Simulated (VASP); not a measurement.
# BiTe (P-3m1) in VASP: settings compared

Aim: see how the results for BiTe move with the level of theory and the settings. Levels: PBE, LDA, PBEsol. Tasks: electric field gradients.

Program: VASP 6.6.1. These are calculated values, not measurements. Logs are shortened: lines on timing, memory, paths and dates and some standing lists are left out, and cuts for length are marked.

**1. The cell of the first run**

It takes space group P-3m1 (No. 164, trigonal). Conventional cell: a = 4.422 Å, b = 4.422 Å, c = 24.050 Å, α = 90.00°, β = 90.00°, γ = 120.00°. Bi (site symmetry 3m) has 6 Te at 3.09 to 3.28 Å within 4.1 Å. Within 4.0 Å of Bi (site symmetry 3m) lie 6 Te at 3.07 to 3.21 Å. Within 4.2 Å of Bi (site symmetry 3m) lie 3 Bi at 3.22 Å and 3 Te at 3.45 Å. Te (site symmetry 3m) has 3 Bi at 3.09 Å and 3 Te at 3.61 Å within 4.1 Å. Te (site symmetry 3m) has 6 Bi at 3.21 to 3.28 Å within 4.2 Å. Within 4.0 Å of Te (site symmetry 3m) lie 6 Bi at 3.07 to 3.45 Å.

**2. Electric field gradients, PBE**

Contents of INCAR:

```
SYSTEM = BiTe
PREC     = Accurate       ! precision mode
ENCUT    = 520            ! plane-wave cutoff, eV
EDIFF    = 1E-8           ! SCF threshold, eV
ISMEAR   = -1             ! smearing method
SIGMA    = 0.02           ! smearing width, eV
LREAL    = .FALSE.        ! projectors in reciprocal space
LASPH    = .TRUE.         ! aspherical terms in the spheres
NELM     = 80             ! most SCF steps
ALGO     = Normal         ! electronic algorithm
ISIF     = 2              ! what is computed and relaxed
LWAVE    = .FALSE.        ! write WAVECAR
LCHARG   = .FALSE.        ! write CHGCAR
GGA      = PE             ! functional
LEFG     = .TRUE.       
NBANDS   = 75             ! bands
KPAR     = 4
```

Contents of KPOINTS:

```
regular mesh
0
G
  11 11 2
  0 0 0
```

Contents of POSCAR:

```
BiTe
1.0
    4.4219981227      0.0000000000      0.0000000000
   -2.2109990613      3.8295627097      0.0000000000
    0.0000000000      0.0000000000     24.0500000000
Bi Te
6 6
Direct
    0.0000000000      0.0000000000      0.1252000000
    0.0000000000      0.0000000000      0.8748000000
    0.3333333333      0.6666666667      0.2922000000
    0.6666666667      0.3333333333      0.7078000000
    0.6666666667      0.3333333333      0.4593000000
    0.3333333333      0.6666666667      0.5407000000
    0.3333333333      0.6666666667      0.0530000000
    0.6666666667      0.3333333333      0.9470000000
    0.6666666667      0.3333333333      0.2111000000
    0.3333333333      0.6666666667      0.7889000000
    0.0000000000      0.0000000000      0.3631000000
    0.0000000000      0.0000000000      0.6369000000
```

Potentials or basis: VASP PAW PBE potentials, release 64 (Bi_d, Te).

On the command line:

```console
$ cat potpaw_PBE.64/Bi_d/POTCAR potpaw_PBE.64/Te/POTCAR > POTCAR
$ mpirun -np 4 vasp_std > vasp.out
```

OUTCAR:

```text
SYSTEM = BiTe
   PREC = Accurate
   ENCUT = 520
   EDIFF = 1E-8
   ISMEAR = -1
   LREAL = .FALSE.
   LASPH = .TRUE.
   NELM = 80
   ISIF = 2
   GGA = PE

 ion  position               nearest neighbor table
   1  0.000  0.000  0.125-   7 3.09   7 3.09   7 3.09   9 3.28   9 3.28   9 3.28
   2  0.000  0.000  0.875-   8 3.09   8 3.09   8 3.09  10 3.28  10 3.28  10 3.28
   3  0.333  0.667  0.292-  11 3.07  11 3.07  11 3.07   9 3.21   9 3.21   9 3.21
   4  0.667  0.333  0.708-  12 3.07  12 3.07  12 3.07  10 3.21  10 3.21  10 3.21
   5  0.667  0.333  0.459-   6 3.22   6 3.22   6 3.22  11 3.45  11 3.45  11 3.45
   6  0.333  0.667  0.541-   5 3.22   5 3.22   5 3.22  12 3.45  12 3.45  12 3.45
   7  0.333  0.667  0.053-   1 3.09   1 3.09   1 3.09   8 3.61   8 3.61   8 3.61
   8  0.667  0.333  0.947-   2 3.09   2 3.09   2 3.09   7 3.61   7 3.61   7 3.61
   9  0.667  0.333  0.211-   3 3.21   3 3.21   3 3.21   1 3.28   1 3.28   1 3.28
  10  0.333  0.667  0.789-   4 3.21   4 3.21   4 3.21   2 3.28   2 3.28   2 3.28
  11  0.000  0.000  0.363-   3 3.07   3 3.07   3 3.07   5 3.45   5 3.45   5 3.45
  12  0.000  0.000  0.637-   4 3.07   4 3.07   4 3.07   6 3.45   6 3.45   6 3.45

  LATTYP: Found a hexagonal cell.
 ALAT       =     4.4219981227
 C/A-ratio  =     5.4387178223

  Lattice vectors:

 A1 = (   4.4219981227,   0.0000000000,   0.0000000000)
 A2 = (  -2.2109990613,   3.8295627097,   0.0000000000)
 A3 = (   0.0000000000,   0.0000000000,  24.0500000000)

Analysis of symmetry for initial positions (statically):
=====================================================================
 Subroutine PRICEL returns:
 Original cell was already a primitive cell.

 Routine SETGRP: Setting up the symmetry group for a
 hexagonal supercell.

 Subroutine GETGRP returns: Found 12 space group operations
 (whereof 12 operations were pure point group operations)
 out of a pool of 24 trial point group operations.

The static configuration has the point symmetry D_3d.

Analysis of symmetry for dynamics (positions and initial velocities):
=====================================================================
 Subroutine PRICEL returns:
 Original cell was already a primitive cell.

 Routine SETGRP: Setting up the symmetry group for a
 hexagonal supercell.

 Subroutine GETGRP returns: Found 12 space group operations
 (whereof 12 operations were pure point group operations)
 out of a pool of 24 trial point group operations.

The dynamic configuration has the point symmetry D_3d.

 Subroutine INISYM returns: Found 12 space group operations
 (whereof 12 operations are pure point group operations),
 and found     1 'primitive' translations

----------------------------------------------------------------------------------------

                                     Primitive cell

  volume of cell :     407.2704

  direct lattice vectors                    reciprocal lattice vectors
     4.421998123  0.000000000  0.000000000     0.226142113  0.130563210  0.000000000
    -2.210999061  3.829562710  0.000000000     0.000000000  0.261126420  0.000000000
     0.000000000  0.000000000 24.050000000     0.000000000  0.000000000  0.041580042

  length of vectors
     4.421998123  4.421998123 24.050000000     0.261126420  0.261126420  0.041580042

  position of ions in fractional coordinates (direct lattice)
     0.000000000  0.000000000  0.125200000
     0.000000000  0.000000000  0.874800000
     0.333333333  0.666666667  0.292200000
     0.666666667  0.333333333  0.707800000
     0.666666667  0.333333333  0.459300000
     0.333333333  0.666666667  0.540700000
     0.333333333  0.666666667  0.053000000
     0.666666667  0.333333333  0.947000000
     0.666666667  0.333333333  0.211100000
     0.333333333  0.666666667  0.788900000
     0.000000000  0.000000000  0.363100000
     0.000000000  0.000000000  0.636900000

[... 108 lines left out ...]
  Fermi-wavevector in a.u.,A,eV,Ry     =   1.107229  2.092359 16.680141  1.225956
  Thomas-Fermi vector in A             =   2.243740
   LORBIT       =      0    0 simple, 1 ext, 2 COOP (PROOUT), +10 PAW based schemes
   GGA     = PE    functional components
   LHFCALC =     F    Hartree Fock is set to
   AEXX    =    0.0000 exact exchange contribution
   IVDW    =     0    specifies the selected vdW correction
   LEPSILON=     F    determine dielectric tensor
   LRPA    =     F    only Hartree local field effects (RPA)
 non-spin polarized calculation
  energy-cutoff  :      520.00
  volume of cell :      407.27
 maximum number of plane-waves:     11002
 NGX is ok and might be reduce to    36
   NGX = 17   NGY = 17   NGZ = 89

 number of electron     126.0000022 magnetization

 Free energy of the ion-electron system (eV)
  ---------------------------------------------------
  ext. energy  EPLUGINS =         0.00000000
  ---------------------------------------------------
  free energy    TOTEN  =       -44.22660783 eV

  energy without entropy =      -44.22599910  energy(sigma->0) =      -44.22630347

 E-fermi :   6.5025     XC(G=0):  -9.3969

 val. band max:        6.4673314520   @ k =   0.0000   0.0000   0.5000
 cond. band min:       6.6681258420   @ k =   0.0000   0.0000   0.0000
 fundamental gap:      0.2007943900
 Fermi energy:         6.5024541210

 k-point     1 :       0.0000    0.0000    0.0000
  band No.  band energies     occupation
      1     -17.0061      2.00000
      2     -17.0061      2.00000
      3     -17.0061      2.00000
      4     -17.0061      2.00000
      5     -16.9988      2.00000
      6     -16.9987      2.00000
[... 1861 lines left out ...]
     74       9.2103      0.00000
     75       9.2722      0.00000

 [... further k-points ...]

------------------------ aborting loop because EDIFF is reached ----------------------------------------

  FORCE on cell =-STRESS in cart. coord.  units (eV):
  Direction    XX          YY          ZZ          XY          YZ          ZX
  --------------------------------------------------------------------------------------
  -------------------------------------------------------------------------------------
  Total        4.5338783      4.5338783      3.1158498      0.0000000      0.0000000     -0.0000000
  in kB       17.8360065     17.8360065     12.2575672      0.0000000      0.0000000     -0.0000000
  external PRESSURE =      15.9765267 kB  Pullay stress =       0.0000000 kB

 VOLUME and BASIS-vectors are now :
 -----------------------------------------------------------------------------
  energy-cutoff  :      520.00
  volume of cell :      407.27
      direct lattice vectors                 reciprocal lattice vectors
     4.421998123  0.000000000  0.000000000     0.226142113  0.130563210  0.000000000
    -2.210999061  3.829562710  0.000000000     0.000000000  0.261126420  0.000000000
     0.000000000  0.000000000 24.050000000     0.000000000  0.000000000  0.041580042

 POSITION                                       TOTAL-FORCE (eV/Angst)
 -----------------------------------------------------------------------------------
      0.00000      0.00000      3.01106         0.000000     -0.000000      0.008827
      0.00000      0.00000     21.03894        -0.000000      0.000000     -0.008827
     -0.00000      2.55304      7.02741         0.000000      0.000000     -0.142477
      2.21100      1.27652     17.02259        -0.000000     -0.000000      0.142477
      2.21100      1.27652     11.04616         0.000000      0.000000      1.248917
     -0.00000      2.55304     13.00384        -0.000000     -0.000000     -1.248917
     -0.00000      2.55304      1.27465        -0.000000      0.000000      0.118834
      2.21100      1.27652     22.77535         0.000000     -0.000000     -0.118834
      2.21100      1.27652      5.07696         0.000000      0.000000     -0.253429
     -0.00000      2.55304     18.97304        -0.000000      0.000000      0.253429
      0.00000      0.00000      8.73256         0.000000      0.000000      0.221202
      0.00000      0.00000     15.31744        -0.000000     -0.000000     -0.221202
 -----------------------------------------------------------------------------------
    total drift:                                0.000000      0.000000      0.000000

  FREE ENERGIE OF THE ION-ELECTRON SYSTEM (eV)
  ---------------------------------------------------
  free  energy   TOTEN  =       -44.2266078266 eV

  energy  without entropy=      -44.2259991045  energy(sigma->0) =      -44.22630347

 Electric field gradients (V/A^2)
---------------------------------------------------------------------
 ion       V_xx      V_yy      V_zz      V_xy      V_xz      V_yz
---------------------------------------------------------------------
   1      -9.306    -9.305    18.611     0.002     0.000    -0.000
   2      -9.306    -9.305    18.611     0.002     0.000    -0.000
   3     -13.740   -13.738    27.478     0.002     0.000    -0.000
   4     -13.740   -13.738    27.478     0.002     0.000    -0.000
   5     -63.296   -63.294   126.590     0.002    -0.000     0.000
   6     -63.296   -63.294   126.590     0.002    -0.000     0.000
   7      -0.417    -0.417     0.833    -0.000    -0.000     0.000
   8      -0.417    -0.417     0.833    -0.000    -0.000     0.000
   9     -38.693   -38.693    77.386    -0.000     0.000    -0.000
  10     -38.693   -38.693    77.386    -0.000     0.000    -0.000
  11      -0.406    -0.406     0.812    -0.000    -0.000     0.000
  12      -0.406    -0.406     0.812    -0.000    -0.000     0.000
---------------------------------------------------------------------

 Electric field gradients after diagonalization (V/A^2)
 (convention: |V_zz| > |V_xx| > |V_yy|)
----------------------------------------------------------------------
 ion       V_xx      V_yy      V_zz     asymmetry (V_yy - V_xx)/ V_zz
----------------------------------------------------------------------
   1      -9.307    -9.304    18.611       0.000
   2      -9.307    -9.304    18.611       0.000
   3     -13.741   -13.737    27.478       0.000
   4     -13.741   -13.737    27.478       0.000
   5     -63.297   -63.293   126.590       0.000
   6     -63.297   -63.293   126.590       0.000
   7      -0.417    -0.416     0.833       0.001
   8      -0.417    -0.416     0.833       0.001
   9     -38.693   -38.693    77.386       0.000
  10     -38.693   -38.693    77.386       0.000
  11      -0.406    -0.406     0.812       0.001
  12      -0.406    -0.406     0.812       0.001
----------------------------------------------------------------------

           NMR quadrupolar parameters

 Cq : quadrupolar parameter    Cq=e*Q*V_zz/h
 eta: asymmetry parameters     (V_yy - V_xx)/ V_zz
 Q  : nuclear electric quadrupole moment in mb (millibarn)
----------------------------------------------------------------------
 ion       Cq(MHz)       eta       Q (mb)
----------------------------------------------------------------------
   1       0.045       0.000       1.000
   2       0.045       0.000       1.000
   3       0.066       0.000       1.000
   4       0.066       0.000       1.000
   5       0.306       0.000       1.000
   6       0.306       0.000       1.000
   7       0.002       0.001       1.000
   8       0.002       0.001       1.000
   9       0.187       0.000       1.000
  10       0.187       0.000       1.000
  11       0.002       0.001       1.000
  12       0.002       0.001       1.000
----------------------------------------------------------------------
```

Wall time 7.5 min (4 MPI ranks of AMD EPYC 9R45 (Zen 5), shared host); peak memory 0.99 GiB.

Results:

- Free energy: -44.2266 eV
- Pressure: 1.6 GPa
- Largest force: 1.249 eV/Å
- Band gap on the k mesh: 0.01 eV (least direct gap 0.02 eV)
- Largest electric field gradient by atom: Bi +18.6, +27.5, +126.6 (each value once); Te +0.8, +77.4 (each value once) V/Å²

Forces in eV/Å, atoms in the order of the input:
```
Bi   0.000  0.000  0.009
Bi   0.000  0.000 -0.009
Bi   0.000  0.000 -0.142
Bi   0.000  0.000  0.142
Bi   0.000  0.000  1.249
Bi   0.000  0.000 -1.249
Te   0.000  0.000  0.119
Te   0.000  0.000 -0.119
Te   0.000  0.000 -0.253
Te   0.000  0.000  0.253
Te   0.000  0.000  0.221
Te   0.000  0.000 -0.221
```

Stress tensor (GPa, compression positive):
```
1.78 0.00 0.00
0.00 1.78 0.00
0.00 0.00 1.23
```

Electric field gradients, principal values (V/Å²):
| atom | least | middle | greatest (by size) |
| --- | --- | --- | --- |
| 1 Bi | -9.304 | -9.307 | 18.611 |
| 2 Bi | -9.304 | -9.307 | 18.611 |
| 3 Bi | -13.737 | -13.741 | 27.478 |
| 4 Bi | -13.737 | -13.741 | 27.478 |
| 5 Bi | -63.293 | -63.297 | 126.590 |
| 6 Bi | -63.293 | -63.297 | 126.590 |
| 7 Te | -0.416 | -0.417 | 0.833 |
| 8 Te | -0.416 | -0.417 | 0.833 |
| 9 Te | -38.693 | -38.693 | 77.386 |
| 10 Te | -38.693 | -38.693 | 77.386 |
| 11 Te | -0.406 | -0.406 | 0.812 |
| 12 Te | -0.406 | -0.406 | 0.812 |

Caveat: the smearing spreads over this small gap; without QUAD_EFG the Cq values of the log hold for a quadrupole moment of 1 mb, not for the nuclei; spin-orbit coupling is left out, which moves the levels of the heavy elements; forces of over 1 eV/Å act on the atoms, so gaps and moduli don't describe the material at rest.

(Part 1 of 3 ends here.)

The gap in the log of VASP goes by the Fermi energy; the results here count the filled bands.